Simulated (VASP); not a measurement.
# Al15N15O (a cell with a defect) in VASP: notebook, part 3 of 3

VASP 6.6.1.

## 4. Single point, r2SCAN

File POSCAR:

```
Al15N15O
1.0
    6.2595139128      0.0000000578      0.0000000000
   -3.1297570064      5.4208980350      0.0000000000
    0.0000000000      0.0000000000     10.0348065929
Al O N
15 1 15
Direct
    0.3278132277      0.1711629180      0.2515751016
    0.3275126723      0.1712930247      0.7507968260
    0.1631916049      0.3355255509      0.9993389519
    0.3451915778      0.6812959606      0.2445993458
    0.1808955972      0.8504441047      0.5022411625
    0.3289555594      0.6571337862      0.7496087600
    0.1672972490      0.8359597377      1.0006126037
    0.8174578882      0.1537854249      0.2443457441
    0.6486094827      0.3179076534      0.5020462069
    0.8415588369      0.1696675748      0.7497291617
    0.6627950196      0.3316195836      1.0005985059
    0.8350267926      0.6641688819      0.2468237638
    0.6881918235      0.8109564066      0.5163661549
    0.8386167704      0.6600798316      0.7527788600
    0.6672585188      0.8314187848      0.9945406424
    0.3285928003      0.1704040557      0.4355658603
    0.1609801460      0.3377014283      0.1984551871
    0.3299938504      0.1687113300      0.9429895494
    0.1663786289      0.3323179440      0.6969153395
    0.4276494209      0.7983120580      0.4246782996
    0.1681208279      0.8378597798      0.1905590557
    0.3311037798      0.6704534317      0.9423433940
    0.1723637387      0.8349302452      0.6886756852
    0.6998902548      0.0706633453      0.4240645472
    0.6611002378      0.3311597290      0.1905218819
    0.8280876040      0.1675511990      0.9424209975
    0.6637845344      0.3260391506      0.6885641167
    0.8462730836      0.6526256485      0.4393219714
    0.6724041208      0.8265867885      0.1821452701
    0.8340644466      0.6646541419      0.9400924085
    0.6719892800      0.8264193443      0.6983938803
```

File INCAR.step1:

```
PREC     = Accurate       # precision mode
ENCUT    = 520            # plane-wave cutoff, eV
ISMEAR   = -1             # smearing method
SIGMA    = 0.01           # smearing width, eV
LREAL    = Auto         
LASPH    = T              # aspherical terms in the spheres
NELM     = 60             # most SCF steps
NBANDS   = 84             # bands
GGA      = PE             # functional
ALGO     = Normal         # electronic algorithm
EDIFF    = 1E-4           # SCF threshold, eV
LWAVE    = T              # write WAVECAR
LCHARG   = F              # write CHGCAR
```

File INCAR.step2:

```
PREC     = Accurate       # precision mode
ENCUT    = 520            # plane-wave cutoff, eV
EDIFF    = 1E-7           # SCF threshold, eV
ISMEAR   = -1             # smearing method
SIGMA    = 0.01           # smearing width, eV
LREAL    = Auto         
LASPH    = T              # aspherical terms in the spheres
NELM     = 60             # most SCF steps
ALGO     = Normal         # electronic algorithm
ISIF     = 2              # what is computed and relaxed
LWAVE    = F              # write WAVECAR
LCHARG   = T              # write CHGCAR
METAGGA  = R2SCAN         # meta-GGA
LMIXTAU  = T            
LELF     = T              # ELF
LVHAR    = T            
NBANDS   = 84             # bands
ISTART   = 1
```

File KPOINTS:

```
Automatic mesh
0
Gamma
  1 1 1
  0.25 0.25 0.25
```

Potentials or basis: VASP PAW PBE potentials, release 64 (Al, O, N).

The run is started by

```
cat potpaw_PBE.64/Al/POTCAR potpaw_PBE.64/O/POTCAR potpaw_PBE.64/N/POTCAR > POTCAR
cp INCAR.step1 INCAR
mpirun -np 1 vasp_std > vasp.out
cp INCAR.step2 INCAR
mpirun -np 1 vasp_std > vasp.out
```

OUTCAR:

```text
PREC = Accurate
   ENCUT = 520
   EDIFF = 1E-7
   ISMEAR = -1
   LREAL = Auto
   LASPH = T
   NELM = 60
   ISIF = 2
   METAGGA = R2SCAN
   ISTART = 1

 ion  position               nearest neighbor table
   1  0.328  0.171  0.252-  16 1.85  17 1.88  25 1.91  21 1.91   9 3.06   5 3.06   3 3.10  11 3.11
                             7 3.11   8 3.12   4 3.12  12 3.13  12 3.13   4 3.14   8 3.14
   2  0.328  0.171  0.751-  19 1.83  27 1.93  23 1.93  18 1.93   6 3.04  10 3.04   5 3.04   9 3.04
                             3 3.06  11 3.10   7 3.10  14 3.13  14 3.13  10 3.22   6 3.22
   3  0.163  0.336  0.999-  18 1.89  22 1.90  26 1.90  17 2.00  10 3.05   6 3.05   2 3.06   8 3.09
                             4 3.09   1 3.10   7 3.12  11 3.12  15 3.13  15 3.13  11 3.14   7 3.14
   4  0.345  0.681  0.245-  29 1.88  21 1.89  17 1.92  20 1.92   8 2.96   7 3.04  15 3.06   3 3.09
                            12 3.12   1 3.12   1 3.14  12 3.14   5 3.15   8 3.30  13 3.31
   5  0.181  0.850  0.502-  16 1.86  23 1.87  20 1.90  28 1.93   9 2.93  13 2.97   2 3.04   1 3.06
                             6 3.10  14 3.13   4 3.15  12 3.18  13 3.31   9 3.33
   6  0.329  0.657  0.750-  19 1.84  23 1.91  31 1.93  22 1.94   2 3.04  13 3.05  10 3.05   3 3.05
                            15 3.07  14 3.08   5 3.10   7 3.12  14 3.18  10 3.21   2 3.22
[... 270 lines left out ...]
      4      -9.7085      2.00000
      5      -9.4002      2.00000
      6      -9.2965      2.00000
[... 457 lines left out ...]
     74      12.7254      0.00000
     75      12.8063      0.00000
 [bands above 75 left out]

------------------------ aborting loop because EDIFF is reached ----------------------------------------

  FORCE on cell =-STRESS in cart. coord.  units (eV):
  Direction    XX          YY          ZZ          XY          YZ          ZX
  --------------------------------------------------------------------------------------
  -------------------------------------------------------------------------------------
  Total      -10.3588791    -17.1080134     -1.2714563     -5.8097136     -1.1440297      1.9902669
  in kB      -48.7419041    -80.4987816     -5.9826163    -27.3365971     -5.3830328      9.3648548
  external PRESSURE =     -45.0744340 kB  Pullay stress =       0.0000000 kB

 VOLUME and BASIS-vectors are now :
 -----------------------------------------------------------------------------
  energy-cutoff  :      520.00
  volume of cell :      340.50
      direct lattice vectors                 reciprocal lattice vectors
     6.259513913  0.000000058  0.000000000     0.159756813  0.092235641  0.000000000
    -3.129757006  5.420898035  0.000000000    -0.000000002  0.184471279  0.000000000
     0.000000000  0.000000000 10.034806593     0.000000000  0.000000000  0.099653141

 POSITION                                       TOTAL-FORCE (eV/Angst)
 -----------------------------------------------------------------------------------
      1.51625      0.92786      2.52451         0.064256     -0.038964      0.055889
      1.51396      0.92856      7.53410         0.096415     -0.059106      0.027773
     -0.02861      1.81885     10.02817        -0.102559      0.058419     -0.007087
      0.02844      3.69324      2.45451         0.116009     -0.065595     -0.035057
     -1.52936      4.61017      5.03989        -0.161672      0.088703      0.002149
      0.00243      3.56226      7.52218         0.095925     -0.117240      0.003037
[... 23 lines left out ...]
      3.14063      3.60302      9.43365         0.211377     -0.115384     -0.002953
      1.61983      4.47994      7.00825        -0.095758      0.077058     -0.209771
 -----------------------------------------------------------------------------------
    total drift:                                0.003572      0.003035      0.002664

  FREE ENERGIE OF THE ION-ELECTRON SYSTEM (eV)
  ---------------------------------------------------
  free  energy   TOTEN  =      -295.4996139355 eV

  energy  without entropy=     -295.4996139355  energy(sigma->0) =     -295.49961394
```

OUTCAR.step1:

```text
PREC = Accurate
   ENCUT = 520
   ISMEAR = -1
   LREAL = Auto
   LASPH = T
   NELM = 60
[... 775 lines left out ...]
     -1.52936      4.61017      5.03989        -0.175237      0.003591      0.001097
      0.00243      3.56226      7.52218         0.091709     -0.095881      0.010902
[... 23 lines left out ...]
      3.14063      3.60302      9.43365         0.207448     -0.112808      0.014773
      1.61983      4.47994      7.00825        -0.138037      0.100179     -0.109279
 -----------------------------------------------------------------------------------
    total drift:                                0.002714      0.003818      0.020438

  FREE ENERGIE OF THE ION-ELECTRON SYSTEM (eV)
  ---------------------------------------------------
  free  energy   TOTEN  =      -229.6891700728 eV

  energy  without entropy=     -229.6891700728  energy(sigma->0) =     -229.68917007
```

Wall time 41 min (1 thread of Intel Xeon 8259CL, shared host); peak memory 0.55 GiB.

Results:

```
Free energy            : -295.4996 eV
Pressure               : -4.5 GPa
Largest force          : 0.491 eV/Å
Band gap on the k mesh : 2.91 eV
```

Forces on the atoms (eV/Å):
```
Al   0.064 -0.039  0.056
Al   0.096 -0.059  0.028
Al  -0.103  0.058 -0.007
Al   0.116 -0.066 -0.035
Al  -0.162  0.089  0.002
Al   0.096 -0.117  0.003
Al  -0.108  0.088 -0.023
Al   0.114 -0.073 -0.039
Al  -0.157  0.088  0.012
Al   0.151 -0.028 -0.006
Al  -0.133  0.042 -0.020
Al   0.109 -0.067  0.017
Al  -0.015  0.005  0.029
Al   0.119 -0.079  0.007
Al  -0.137  0.074  0.058
O    0.412 -0.246 -0.103
N   -0.183  0.118 -0.019
N    0.177 -0.099  0.037
N   -0.240  0.129  0.229
N   -0.061 -0.154 -0.057
N   -0.171  0.078  0.016
N    0.206 -0.117 -0.026
N   -0.170  0.062  0.017
N    0.106  0.146  0.037
N   -0.148  0.099  0.013
N    0.217 -0.114 -0.029
N   -0.145  0.135  0.020
N    0.003  0.004  0.048
N   -0.170  0.083 -0.052
N    0.211 -0.115 -0.003
N   -0.096  0.077 -0.210
```

Caveat: the k points lie up to 0.58 Å⁻¹ apart; the PAW data sets were made with another functional, which shifts forces and pressure a little.

## 5. Single point, PBE, collinear spin

File INCAR:

```
PREC = Accurate
ENCUT = 520
EDIFF = 1E-6
ISMEAR = 0
SIGMA = 0.01
LREAL = Auto
LASPH = T
NELM = 150
ALGO = Normal
ISIF = 2
LWAVE = F
LCHARG = F
ISPIN = 2
MAGMOM = 0 0 0 0 0 0 0 0 0 0 0 0 0 0 0 0 0.01 0.01 0.18 0.26 0 0.01 0 0.25 0 0.01 0 0.01 0 0 0
LORBIT = 11
NUPDOWN = 1.0
GGA = PE
NELECT = 127.0
NBANDS = 88
```

KPOINTS is that of step 4.

File POSCAR:

```
Al15N15O
1.0
    6.2595139102      0.0000000601      0.0000000000
   -3.1297570100      5.4208980298      0.0000000000
    0.0000000000      0.0000000000     10.0348065900
Al O N
15 1 15
Direct
    0.3329488947      0.1674328933      0.2522640480
    0.3287629836      0.1712145416      0.7486265185
    0.1646385985      0.3352904917      0.9978082713
    0.3360141771      0.6666932551      0.2544204827
    0.1691601987      0.8324239754      0.4994491601
    0.3300127175      0.6653614638      0.7467072548
    0.1664138987      0.8351848181      1.0012378006
    0.8330986320      0.1641516285      0.2543819965
    0.6673700674      0.3304450010      0.4994394873
    0.8347143164      0.1700032272      0.7467638790
    0.6647801653      0.3337025127      1.0012861406
    0.8333313193      0.6669881168      0.2503624886
    0.6679116761      0.8318309315      0.5033739700
    0.8324524608      0.6676022811      0.7496321035
    0.6652682389      0.8347848863      0.9990941715
    0.3435809744      0.1566612540      0.4340190927
    0.1680885237      0.3320920374      0.1908152100
    0.3314353097      0.1682107236      0.9413034893
    0.1651021979      0.3350721507      0.7041628271
    0.3536830807      0.7002324813      0.4373866036
    0.1680071557      0.8333513273      0.1908837990
    0.3313139362      0.6719635218      0.9406680014
    0.1672761522      0.8371670734      0.6887553340
    0.7987249189      0.1454107593      0.4371142623
    0.6673000773      0.3328005910      0.1908190412
    0.8279326799      0.1687319694      0.9407675446
    0.6631253417      0.3328582842      0.6887963379
    0.8338896307      0.6660061756      0.4399942237
    0.6692348649      0.8308488398      0.1873099712
    0.8318244775      0.6682198841      0.9398842078
    0.6673576884      0.8325804378      0.6936233154
```

The run is started by

```
cat potpaw_PBE.64/Al/POTCAR potpaw_PBE.64/O/POTCAR potpaw_PBE.64/N/POTCAR > POTCAR
mpirun -np 1 vasp_std > vasp.out
```

Run time: 25 min. Hardware: 1 thread of Intel Xeon 8259CL, shared host; peak memory 0.7 GiB.

It converged, with:

| Property | Result |
| --- | --- |
| Free energy | -223.5603 eV |
| Largest force | 0.290 eV/Å |
| Net moment | 1.00 μB per cell |
| Site moments | Al +0.00, -0.00, -0.01 (each value once); O +0.00; N +0.01, +0.12, +0.26, +0.00, -0.00 (each value once) μB |
| Valence electrons inside the program's atomic spheres | Al 0.80, 0.82, 0.81, 0.84 (each value once); O 5.13; N 3.83, 3.85, 3.80, 3.84, 3.86 (each value once) |

Forces on the atoms (eV/Å):
```
Al   0.091 -0.050 -0.044
Al  -0.017  0.022  0.029
Al  -0.115  0.069 -0.120
Al   0.089 -0.049 -0.145
Al  -0.191  0.160  0.092
Al   0.099 -0.243  0.041
Al  -0.089  0.088 -0.035
Al   0.119 -0.057 -0.165
Al  -0.227  0.112  0.101
Al   0.264  0.036  0.040
Al  -0.128  0.029 -0.055
Al   0.107 -0.043 -0.011
Al   0.138 -0.102  0.233
Al   0.151 -0.085  0.011
Al  -0.147  0.080 -0.032
O    0.176 -0.122  0.012
N   -0.201  0.105  0.073
N    0.236 -0.112  0.092
N   -0.188  0.096  0.028
N    0.012 -0.169 -0.123
N   -0.161  0.057  0.051
N    0.189 -0.063  0.048
N   -0.151  0.060  0.011
N    0.159  0.111 -0.101
N   -0.152  0.072  0.057
N    0.156 -0.135  0.036
N   -0.145  0.087  0.005
N    0.081 -0.056 -0.036
N   -0.158  0.093  0.057
N    0.178 -0.103  0.017
N   -0.175  0.111 -0.168
```

Caveat: the k points lie up to 0.58 Å⁻¹ apart; the cell carries a net charge on a neutralising background, which shifts energy and pressure; the cell is charged against a uniform background, so pressure and absolute levels hang on convention; the total moment is fixed, so each spin has its own Fermi level and the state may be an excited one.

## 6. Single point, PBE, collinear spin

File INCAR:

```
SYSTEM = Al15N15O
PREC     = Accurate       ! precision mode
ENCUT    = 520            ! plane-wave cutoff, eV
EDIFF    = 1E-7           ! SCF threshold, eV
ISMEAR   = 0              ! smearing method
SIGMA    = 0.01           ! smearing width, eV
LREAL    = Auto         
LASPH    = .True.         ! aspherical terms in the spheres
NELM     = 150            ! most SCF steps
ALGO     = Normal         ! electronic algorithm
ISIF     = 2              ! what is computed and relaxed
LWAVE    = .False.        ! write WAVECAR
LCHARG   = .False.        ! write CHGCAR
ISPIN    = 2              ! spin polarisation
MAGMOM   = 0 0 0 0 0 0 0 0 0 0 0 0 0 0 0 0.03 0.03 0.05 0.55 0.33 0.01 0.06 0 0.36 0.01 0.06 0 0.01 0 0 0.01 ! initial moments
LORBIT   = 11             ! projections on sites
NUPDOWN  = 2.0            ! fixed moment
GGA      = PE             ! functional
NBANDS   = 88             ! bands
```

KPOINTS is that of step 5.

File POSCAR:

```
Al15N15O
1.0
    6.2595139102      0.0000000601      0.0000000000
   -3.1297570100      5.4208980298      0.0000000000
    0.0000000000      0.0000000000     10.0348065900
Al O N
15 1 15
Direct
    0.3339123795      0.1683018025      0.2517760681
    0.3369962463      0.1662624925      0.7511146112
    0.1673217804      0.3356418593      1.0004185739
    0.3394946221      0.6696261860      0.2519266031
    0.1714819036      0.8354260705      0.4981343096
    0.3385648692      0.6758112882      0.7479443652
    0.1674906643      0.8345954502      1.0013803480
    0.8319788318      0.1623902215      0.2511249460
    0.6666813861      0.3312279981      0.4981366181
    0.8279957865      0.1650328994      0.7479241860
    0.6678430960      0.3355040973      1.0012595438
    0.8356523273      0.6668119480      0.2488670953
    0.6723335759      0.8280449870      0.5026429229
    0.8362514021      0.6673505895      0.7499191331
    0.6692843362      0.8336600688      0.9985635055
    0.3421019599      0.1605606561      0.4355078944
    0.1686986783      0.3329767961      0.1919601994
    0.3333924827      0.1690216681      0.9410079291
    0.1691380412      0.3353294900      0.7131641158
    0.3604773803      0.7074748613      0.4355281913
    0.1705840326      0.8346176374      0.1902835406
    0.3338025482      0.6706717128      0.9394790556
    0.1701864340      0.8372068043      0.6875606985
    0.7918554252      0.1394290798      0.4347417453
    0.6675407753      0.3320620738      0.1900639439
    0.8320667495      0.1694248868      0.9393481078
    0.6663166272      0.3331140239      0.6874519800
    0.8374463252      0.6648825438      0.4391098873
    0.6712807745      0.8302606496      0.1859020815
    0.8350366376      0.6680176348      0.9388764105
    0.6713684472      0.8323485134      0.6923063341
```

Potentials or basis: VASP PAW PBE potentials, release 64 (Al, O, N).

The run is started by

```
cat potpaw_PBE.64/Al/POTCAR potpaw_PBE.64/O/POTCAR potpaw_PBE.64/N/POTCAR > POTCAR
mpirun -np 1 vasp_std > vasp.out
```

Wall time 27 min (1 thread of Intel Xeon 8259CL, shared host); peak memory 0.7 GiB.

Results (log left out):

| Item | Value |
| --- | --- |
| Free energy | -229.5721 eV |
| Pressure | 0.4 GPa |
| Largest force | 0.349 eV/Å |
| Net moment | 2.00 μB per cell |
| Site moments | Al +0.00, -0.01, -0.00 (each value once); O +0.03; N +0.01, +0.04, +0.47, +0.34, +0.00, +0.35 (each value once) μB |
| Valence electrons inside the program's atomic spheres | Al 0.79, 0.82, 0.81, 0.84, 0.80 (each value once); O 5.11; N 3.83, 3.73, 3.78, 3.84, 3.85, 3.77, 3.86 (each value once) |

Forces in eV/Å, atoms in the order of the input:
```
Al   0.072 -0.037 -0.023
Al   0.102 -0.047 -0.028
Al  -0.129  0.056 -0.010
Al   0.057 -0.171 -0.168
Al  -0.223  0.157  0.065
Al   0.097 -0.142  0.065
Al  -0.075  0.070 -0.020
Al   0.167  0.026 -0.115
Al  -0.181  0.068  0.043
Al   0.179  0.000  0.049
Al  -0.083  0.027 -0.027
Al   0.131 -0.078  0.013
Al   0.175 -0.059  0.244
Al   0.127 -0.093  0.008
Al  -0.141  0.084 -0.046
O    0.222 -0.158  0.016
N   -0.185  0.126  0.004
N    0.192 -0.099 -0.007
N   -0.221  0.080 -0.111
N   -0.081 -0.307 -0.022
N   -0.168  0.067  0.044
N    0.146 -0.072  0.002
N   -0.144  0.081  0.026
N    0.205  0.282  0.009
N   -0.138  0.100  0.049
N    0.160 -0.107  0.030
N   -0.153  0.091  0.045
N    0.064 -0.039 -0.032
N   -0.179  0.114  0.052
N    0.169 -0.099  0.011
N   -0.165  0.081 -0.166
```

Stress tensor (GPa, compression positive):
```
 0.04 -1.37  0.08
-1.37 -1.51  0.01
 0.08  0.01  2.60
```

Caveat: the k points lie up to 0.58 Å⁻¹ apart; the total moment is fixed, so each spin has its own Fermi level and the state may be an excited one.

## 7. Summary

| level | spin | fixed moment (μB) | cell | smearing | gap on the mesh (eV) | pressure (GPa) | largest force (eV/Å) |
| --- | --- | --- | --- | --- | --- | --- | --- |
| PBE | off | - | a = 6.260, b = 6.260, c = 10.035 Å, angles 90.0, 90.0, 120.0°, 31 atoms, atomic positions A | gaussian 0.01 eV | 2.56 | 0.1 | 0.26 |
| r2SCAN | off | - | a = 6.260, b = 6.260, c = 10.035 Å, angles 90.0, 90.0, 120.0°, 31 atoms, atomic positions A | fermi-dirac 0.01 eV | 2.91 | -4.5 | 0.49 |
| PBE | collinear | 2.0 | a = 6.260, b = 6.260, c = 10.035 Å, angles 90.0, 90.0, 120.0°, 31 atoms, atomic positions B | gaussian 0.01 eV | - | 0.4 | 0.35 |

Alike in all rows: task single point; potentials or basis VASP PAW PBE potentials, release 64 (Al, O, N); k mesh 1 × 1 × 1, shifted; cutoff (eV) 520.

Caveats: all runs use coarse meshes; the PAW data sets were made with another functional, which shifts forces and pressure a little (at least some runs); the total moment is fixed, so each spin has its own Fermi level and the state may be an excited one (at least some runs).

Total energies depend on the potentials used, so only differences within one code and one set of settings carry meaning.
